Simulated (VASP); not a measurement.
# HfN (Fm-3m) in VASP: further runs, part 2 of 2

VASP 6.6.1.

### 3 Relaxation of cell and atoms, PBEsol, target pressure 5 GPa, at which the enthalpy is minimised

The input, INCAR:

```
PREC     = Accurate       # precision mode
ENCUT    = 600            # plane-wave cutoff, eV
EDIFF    = 1E-7           # SCF threshold, eV
ISMEAR   = -1             # smearing method
SIGMA    = 0.05           # smearing width, eV
LREAL    = F              # projectors in reciprocal space
LASPH    = T              # aspherical terms in the spheres
NELM     = 120            # most SCF steps
ALGO     = Normal         # electronic algorithm
ISIF     = 3              # what is computed and relaxed
LWAVE    = F              # write WAVECAR
LCHARG   = F              # write CHGCAR
GGA      = PS             # functional
IBRION   = 2              # ionic algorithm
NSW      = 80             # ionic steps
EDIFFG   = -0.005         # ionic threshold
PSTRESS  = 50.0         
GGA_COMPAT= F            
NELMIN   = 4
```

The input, KPOINTS:

```
Automatic mesh
0
Gamma
  10 10 10
```

The input, POSCAR:

```
HfN
1.0
    0.0000000000      2.2560000000      2.2560000000
    2.2560000000      0.0000000000      2.2560000000
    2.2560000000      2.2560000000      0.0000000000
Hf N
1 1
Direct
    0.0000000000      0.0000000000      0.0000000000
    0.5000000000      0.5000000000      0.5000000000
```

Potentials or basis: VASP PAW PBE potentials, release 64 (Hf_pv, N).

Run with:

```
$ cat potpaw_PBE.64/Hf_pv/POTCAR potpaw_PBE.64/N/POTCAR > POTCAR
$ mpirun -np 1 vasp_std > vasp.out
```

OUTCAR:

```text
PREC = Accurate
   ENCUT = 600
   EDIFF = 1E-7
   ISMEAR = -1
   LREAL = F
   LASPH = T
   NELM = 120
   ISIF = 3
   GGA = PS
   IBRION = 2
   NSW = 80
   EDIFFG = -0.005
   PSTRESS = 50.0
   NELMIN = 4

 ion  position               nearest neighbor table
   1  0.000  0.000  0.000-   2 2.26   2 2.26   2 2.26   2 2.26   2 2.26   2 2.26
   2  0.500  0.500  0.500-   1 2.26   1 2.26   1 2.26   1 2.26   1 2.26   1 2.26

  LATTYP: Found a face centered cubic cell.
 ALAT       =     4.5120000000

  Lattice vectors:

 A1 = (   0.0000000000,   2.2560000000,   2.2560000000)
 A2 = (   2.2560000000,   0.0000000000,   2.2560000000)
 A3 = (   2.2560000000,   2.2560000000,   0.0000000000)

Analysis of symmetry for initial positions (statically):
=====================================================================
 Subroutine PRICEL returns:
 Original cell was already a primitive cell.

 Routine SETGRP: Setting up the symmetry group for a
 face centered cubic supercell.

 Subroutine GETGRP returns: Found 48 space group operations
 (whereof 48 operations were pure point group operations)
 out of a pool of 48 trial point group operations.

The static configuration has the point symmetry O_h .

Analysis of symmetry for dynamics (positions and initial velocities):
=====================================================================
 Subroutine PRICEL returns:
 Original cell was already a primitive cell.

 Routine SETGRP: Setting up the symmetry group for a
 face centered cubic supercell.

 Subroutine GETGRP returns: Found 48 space group operations
 (whereof 48 operations were pure point group operations)
 out of a pool of 48 trial point group operations.

The dynamic configuration has the point symmetry O_h .

 Subroutine INISYM returns: Found 48 space group operations
 (whereof 48 operations are pure point group operations),
 and found     1 'primitive' translations

----------------------------------------------------------------------------------------

                                     Primitive cell

  volume of cell :      22.9640

  direct lattice vectors                    reciprocal lattice vectors
     0.000000000  2.256000000  2.256000000    -0.221631206  0.221631206  0.221631206
     2.256000000  0.000000000  2.256000000     0.221631206 -0.221631206  0.221631206
     2.256000000  2.256000000  0.000000000     0.221631206  0.221631206 -0.221631206

  length of vectors
     3.190465797  3.190465797  3.190465797     0.383876509  0.383876509  0.383876509

  position of ions in fractional coordinates (direct lattice)
     0.000000000  0.000000000  0.000000000
     0.500000000  0.500000000  0.500000000

  ion indices of the primitive-cell ions
   primitive index   ion index
                 1           1
                 2           2

----------------------------------------------------------------------------------------

 KPOINTS: Automatic mesh

Automatic generation of k-mesh.
 Grid dimensions read from file:
 generate k-points for:   10   10   10

 Generating k-lattice:

  Cartesian coordinates                     Fractional coordinates (reciprocal lattice)
[... 47 lines left out ...]
   ions per type =               1   1
   NGX,Y,Z   is equivalent  to a cutoff of  14.59, 14.59, 14.59 a.u.
   NGXF,Y,Z  is equivalent  to a cutoff of  29.18, 29.18, 29.18 a.u.
 SYSTEM =  unknown system
   PREC   = accura    normal or accurate (medium, high low for compatibility)
   ISTART =      0    job   : 0-new  1-cont  2-samecut
   ICHARG =      2    charge: 1-file 2-atom 10-const
   ISPIN  =      1    spin polarized calculation?
   LNONCOLLINEAR =      F non collinear calculations
   LSORBIT =      F    spin-orbit coupling
   LASPH  =      T    aspherical Exc in radial PAW
   ENCUT  =  600.0 eV  44.10 Ry    6.64 a.u.   6.37  6.37  6.37*2*pi/ulx,y,z
   NELM   =    120;   NELMIN=  4; NELMDL= -5     # of ELM steps
   EDIFF  = 0.1E-06   stopping-criterion for ELM
   LREAL  =      F    real-space projection
   EDIFFG = -.5E-02   stopping-criterion for IOM
   NSW    =     80    number of steps for IOM
   IBRION =      2    ionic relax: 0-MD 1-quasi-New 2-CG
   NFREE  =      1    steps in history (QN), initial steepest desc. (CG)
   ISIF   =      3    stress and relaxation
   ISYM   =      2    0-nonsym 1-usesym 2-fastsym
   POTIM  = 0.5000    time-step for ionic-motion
   TEBEG  =    0.0;   TEEND  =   0.0 temperature during run
   PSTRESS=   50.0 pullay stress
   NELECT =      15.0000    total number of electrons
   NUPDOWN=      -1.0000    fix difference up-down
   EMIN   =  10.00;   EMAX   =-10.00  energy-range for DOS
   EFERMI =   0.00;   METHOD = LEGACY
   ISMEAR =    -1;   SIGMA  =   0.05  broadening in eV -4-tet -1-fermi 0-gaus
   EFERMI_NEDOS =   21; number of points for ismear=-14 and -15
   IALGO  =     38    algorithm
   IMIX   =      4    mixing-type and parameters
     AMIX     =   0.40;   BMIX     =  1.00
     AMIX_MAG =   1.60;   BMIX_MAG =  1.00
  volume/ion in A,a.u.               =      11.48        77.48
  Fermi-wavevector in a.u.,A,eV,Ry     =   1.420440  2.684242 27.451783  2.017649
  Thomas-Fermi vector in A             =   2.541355
   LORBIT       =      0    0 simple, 1 ext, 2 COOP (PROOUT), +10 PAW based schemes
   GGA     = PS    functional components
   LHFCALC =     F    Hartree Fock is set to
   AEXX    =    0.0000 exact exchange contribution
   IVDW    =     0    specifies the selected vdW correction
   LEPSILON=     F    determine dielectric tensor
   LRPA    =     F    only Hartree local field effects (RPA)
 conjugate gradient relaxation of ions
 non-spin polarized calculation
  energy-cutoff  :      600.00
  volume of cell :       22.96
 maximum number of plane-waves:       785
 NGX is ok and might be reduce to    28

--------------------------------------- Ionic step        1  -------------------------------------------

 number of electron      15.0000002 magnetization

 Free energy of the ion-electron system (eV)
  ---------------------------------------------------
  ext. energy  EPLUGINS =         0.00000000
  ---------------------------------------------------
  free energy    TOTEN  =       -22.98728727 eV

  energy without entropy =      -22.98087626  energy(sigma->0) =      -22.98408177

------------------------ aborting loop because EDIFF is reached ----------------------------------------

  FORCE on cell =-STRESS in cart. coord.  units (eV):
  Direction    XX          YY          ZZ          XY          YZ          ZX
  --------------------------------------------------------------------------------------
  -------------------------------------------------------------------------------------
  Total       -0.5990693     -0.5990693     -0.5990693      0.0000000      0.0000000      0.0000000
  in kB      -41.7965448    -41.7965448    -41.7965448      0.0000000      0.0000000      0.0000000
  external PRESSURE =     -91.7965448 kB  Pullay stress =      50.0000000 kB
[... 101 lines left out ...]
--------------------------------------- Ionic step        4  -------------------------------------------

 number of electron      15.0000001 magnetization

 Free energy of the ion-electron system (eV)
  ---------------------------------------------------
  ext. energy  EPLUGINS =         0.00000000
  ---------------------------------------------------
  free energy    TOTEN  =       -22.98610092 eV

  energy without entropy =      -22.97984733  energy(sigma->0) =      -22.98297413

 E-fermi :   8.5477     XC(G=0): -13.0791

 val. band max:        8.5051539485   @ k =  -0.4000   0.3000   0.0000
 cond. band min:       8.5590548298   @ k =  -0.1000   0.1000   0.0000
 fundamental gap:      0.0539008814
 Fermi energy:         8.5476833939

 k-point     1 :       0.0000    0.0000    0.0000
  band No.  band energies     occupation
      1     -22.3987      2.00000
      2     -22.3987      2.00000
      3     -22.3987      2.00000
      4      -9.1380      2.00000
      5       5.4854      2.00000
      6       5.4854      2.00000
      7       5.4854      2.00000
      8       8.1243      1.99958
      9       8.1243      1.99958
     10       8.1243      1.99958
     11      10.5474      0.00000
[... 309 lines left out ...]
 k-point    24 :       0.4000    0.3000    0.0000
  band No.  band energies     occupation
      1     -23.1752      2.00000
      2     -22.7016      2.00000
      3     -22.6679      2.00000
      4      -7.6560      2.00000
      5       1.8288      2.00000
      6       3.8286      2.00000
      7       4.3573      2.00000
      8       5.9435      2.00000
      9      12.7848      0.00000
     10      13.3605      0.00000
     11      13.5125      0.00000

 [... further k-points ...]

------------------------ aborting loop because EDIFF is reached ----------------------------------------

  FORCE on cell =-STRESS in cart. coord.  units (eV):
  Direction    XX          YY          ZZ          XY          YZ          ZX
  --------------------------------------------------------------------------------------
  -------------------------------------------------------------------------------------
  Total        0.6927878      0.6927878      0.6927878     -0.0000000      0.0000000     -0.0000000
  in kB       49.8708424     49.8708424     49.8708424     -0.0000000      0.0000000     -0.0000000
  external PRESSURE =      -0.1291576 kB  Pullay stress =      50.0000000 kB
[... 21 lines left out ...]
  energy  without entropy=      -22.9798473322  energy(sigma->0) =      -22.98297413

  enthalpy is  TOTEN    =       -22.2915189512 eV   P V=        0.6945819734

 reached required accuracy - stopping structural energy minimisation
```

It took 85 s on 1 thread of Intel Xeon 8259CL, shared host; peak memory 0.18 GiB.

What came out:

```yaml
Free_energy: -22.9861 eV
Relaxed_volume: 11.13 Å³/atom
Relaxed_cell: a = 3.157 Å, b = 3.157 Å, c = 3.157 Å, α = 60.00°, β = 60.00°, γ = 60.00°
Space_group_after_relaxing_to_0.1_Å: Fm-3m (No. 225)
Energy_change_on_relaxing_the_run_minimises_the_enthalpy: +0.6 meV/atom
Ionic_steps: 4
Pressure_after_relaxing: 5.0 GPa
Band_gap_on_the_k_mesh: zero (an odd number of electrons rules out a gap without spin polarisation)
```

Step by step:
| step | energy change (eV) | largest force (eV/Å) | pressure (GPa) | volume (Å³) |
| --- | --- | --- | --- | --- |
| 1 | 0.0000 | 0.0000 | -4.18 | 22.96 |
| 2 | 0.1431 | 0.0000 | 28.59 | 20.85 |
| 3 | 0.0008 | 0.0000 | 4.79 | 22.27 |
| 4 | 0.0012 | 0.0000 | 4.99 | 22.26 |

Final structure:
```yaml
crystal:
  lattice:
    - [0.00000, 2.23260, 2.23260]
    - [2.23260, 0.00000, 2.23260]
    - [2.23260, 2.23260, 0.00000]
  atoms:
    - { symbol: Hf, position: [0.00000, 0.00000, 0.00000] }
    - { symbol: N, position: [0.50000, 0.50000, 0.50000] }
```

Caveat: the cell is relaxed towards a set pressure, so the run minimises the enthalpy, not the energy; the PAW data sets were made with another functional, which shifts forces and pressure a little; spin-orbit coupling is left out, which moves the levels of the heavy elements; an odd number of electrons without spin polarisation forces a metal; a magnetic or distorted state may lie lower.

### 4 Relaxation of cell and atoms, PBEsol, target pressure 10 GPa, at which the enthalpy is minimised

The input, INCAR:

```
SYSTEM = HfN
PREC = Accurate
ENCUT = 600
EDIFF = 1E-7
ISMEAR = -1
SIGMA = 0.05
LREAL = .False.
LASPH = .True.
NELM = 120
ALGO = Normal
ISIF = 3
LWAVE = .False.
LCHARG = .False.
GGA = PS
IBRION = 2
NSW = 80
EDIFFG = -0.005
PSTRESS = 100.0
GGA_COMPAT = .False.
NELMIN = 4
```

The input, KPOINTS:

```
regular mesh
0
Gamma
  10 10 10
  0 0 0
```

POSCAR is that of step 3.

Run with:

```
$ cat potpaw_PBE.64/Hf_pv/POTCAR potpaw_PBE.64/N/POTCAR > POTCAR
$ mpirun -np 1 vasp_std > vasp.out
```

Run time: 82 s. Hardware: 1 thread of Intel Xeon 8259CL, shared host; peak memory 0.18 GiB.

The run converged. Its results:

- Free energy: -22.9705 eV
- Relaxed volume: 10.96 Å³/atom
- Relaxed cell: a = 3.141 Å, b = 3.141 Å, c = 3.141 Å, α = 60.00°, β = 60.00°, γ = 60.00°
- Space group after relaxing (to 0.1 Å): Fm-3m (No. 225)
- Energy change on relaxing (the run minimises the enthalpy): +8.4 meV/atom
- Ionic steps: 4
- Pressure after relaxing: 9.9 GPa
- Band gap on the k mesh: zero (an odd number of electrons rules out a gap without spin polarisation)

The path:
```
step  energy change (eV)  largest force (eV/Å)  pressure (GPa)  volume (Å³)
   1              0.0000                0.0000           -4.18        22.96
   2              0.4196                0.0000           53.31        19.75
   3              0.0148                0.0000            9.43        21.95
   4              0.0168                0.0000            9.93        21.92
```

Final structure:
```
Hf N
1.0
     0.00000    2.22126    2.22126
     2.22126    0.00000    2.22126
     2.22126    2.22126    0.00000
Hf N
1 1
Direct
  0.00000 0.00000 0.00000
  0.50000 0.50000 0.50000
```

Levels at points of the mesh, in eV from the Fermi level:
```
           k point  band 5  band 6  band 7  band 8  band 9  band 10  band 11
(0.00, 0.00, 0.00)   -3.08   -3.08   -3.08   -0.43   -0.43    -0.43     2.04
(0.50, 0.00, 0.00)   -9.24   -6.47   -6.47    3.50    3.95     3.95     4.65
(0.50, 0.50, 0.00)   -5.40   -4.11   -3.71   -3.71    4.34     5.92     5.92
```

Caveat: the cell is relaxed towards a set pressure, so the run minimises the enthalpy, not the energy; the PAW data sets were made with another functional, which shifts forces and pressure a little; spin-orbit coupling is left out, which moves the levels of the heavy elements; an odd number of electrons without spin polarisation forces a metal; a magnetic or distorted state may lie lower.

### 5 Summary

| cell | gap on the mesh (eV) | pressure (GPa) |
| --- | --- | --- |
| relaxed | none | 0.0 |
| relaxed to 5 GPa | none | 5.0 |
| relaxed to 10 GPa | none | 9.9 |

Alike in all rows: task relaxation of cell and atoms; level PBEsol; potentials or basis VASP PAW PBE potentials, release 64 (Hf_pv, N); no spin polarisation; k mesh 10 × 10 × 10; cutoff (eV) 600; smearing fermi-dirac 0.05 eV.

Caveats: the PAW data sets were made with another functional, which shifts forces and pressure a little; spin-orbit coupling is left out, which moves the levels of the heavy elements; an odd number of electrons without spin polarisation forces a metal; a magnetic or distorted state may lie lower; the cell is relaxed towards a set pressure, so the run minimises the enthalpy, not the energy (at least some runs).

Total energies depend on the potentials used, so only differences within one code and one set of settings carry meaning.

The gap in the log of VASP goes by the Fermi energy; the results here count the filled bands.